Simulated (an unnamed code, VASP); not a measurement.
## Be6Tl: VASP beside the unnamed code

```
Be Tl
1.0
     5.08197    0.00000    0.00000
     0.00000    5.08197    0.00000
     0.00000    0.00000    5.08197
Be Tl
6 1
Direct
  0.19985 0.50000 0.50000
  0.50000 0.19985 0.50000
  0.80015 0.50000 0.50000
  0.50000 0.80015 0.50000
  0.50000 0.50000 0.19985
  0.50000 0.50000 0.80015
  0.00000 0.00000 0.00000
```

Change from the starting cell: species swapped into the GdB6 type (Pm-3m, No. 221).

Alike in both runs: functional PBE; k mesh 8 × 8 × 8; occupations gaussian, width 0.1 eV; no spin polarisation.

The unnamed code relaxed the structure, and its values are those at the end. VASP's run is a single point on that final structure, the one shown.

|  | VASP | unnamed code |
| --- | --- | --- |
| version | VASP 6.6.1 | unnamed code |
| potentials or method | VASP PAW PBE potentials, release 64 (Be, Tl_d) | scalar-relativistic, plane waves, PAW |
| plane-wave cutoff (eV) | 520 | 420 |
| valence electrons in the cell | 25 | 25 |

The unnamed code gave:

| Item | Value |
| --- | --- |
| gap on the k mesh at the Fermi level (eV) | none |
| pressure (GPa) | 0.0 |
| rms of the force components (eV/Å) | 0.000 |

**Question.** Estimate VASP's values.

**Answer.** gap on the k mesh at the Fermi level (eV): none; pressure (GPa): 0.0; rms of the force components (eV/Å): 0.005.

A gap of «none» marks a metal or a gap that the smearing closes. The functional is the same, so the differences come from potentials, cutoffs and numerics.

Neither program's run includes spin-orbit coupling.

How long it took:

- unnamed code: 5.8 s of wall time on 1 thread of an AMD EPYC 9R45 (Zen 5), started by `dft run input.yaml --threads 1 --pin off --max-ram 2560MiB --backend cpu --events-out ev --progress --plain --runs-dir out`.

Each time is that of a single run on a host shared with other jobs, which can slow it. The unnamed code's time covers its whole relaxation, of 4 steps. The unnamed code was a development build.
